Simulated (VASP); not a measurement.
Input of a VASP 6.6.1 run:

The input INCAR:

```
  PREC = Accurate
  ENCUT = 520
  EDIFF = 1E-6
  ISMEAR = -1
  SIGMA = 0.02
  LREAL = False
  LASPH = True
  NELM = 80
  ALGO = Normal
  ISIF = 2
  LWAVE = False
  LCHARG = False
  GGA = PE
  IVDW = 13
  NBANDS = 20
```

KPOINTS

```
Automatic mesh
0
Gamma
  8 8 8
```

Contents of POSCAR:

```
WS2
1.0
    1.5794575507      0.9119002420      6.0714183555
   -1.5794575507      0.9119002420      6.0714183555
    0.0000000000     -1.8238004841      6.0714183555
W S
1 2
Direct
   -0.0000219332     -0.0000219332     -0.0000219332
    0.4197001336      0.4197001336      0.4197001336
    0.2469884663      0.2469884663      0.2469884663
```

Potentials or basis: VASP PAW PBE potentials, release 64 (W_sv, S).

Run with:

```sh
$ cat potpaw_PBE.64/W_sv/POTCAR potpaw_PBE.64/S/POTCAR > POTCAR
$ mpirun -np 1 vasp_std > vasp.out
```

Problem. Estimate the largest force.

Solution. 0.005 eV/Å.

Problem. What does it give for the band gap on the k mesh?

Solution. 1.11 eV (least direct gap 2.24 eV).

Forces in eV/Å, atoms in the order of the input:
```
W    0.000  0.000 -0.001
S    0.000  0.000  0.005
S    0.000  0.000 -0.005
```

Caveat: spin-orbit coupling is left out, which moves the levels of the heavy elements. A k mesh can miss the band edges.

Run time: the PBE+D4 single point behind this (3 atoms in its input) took 87 s on one MPI rank of Intel Xeon 6975P-C (Granite Rapids). The host was shared with other jobs.
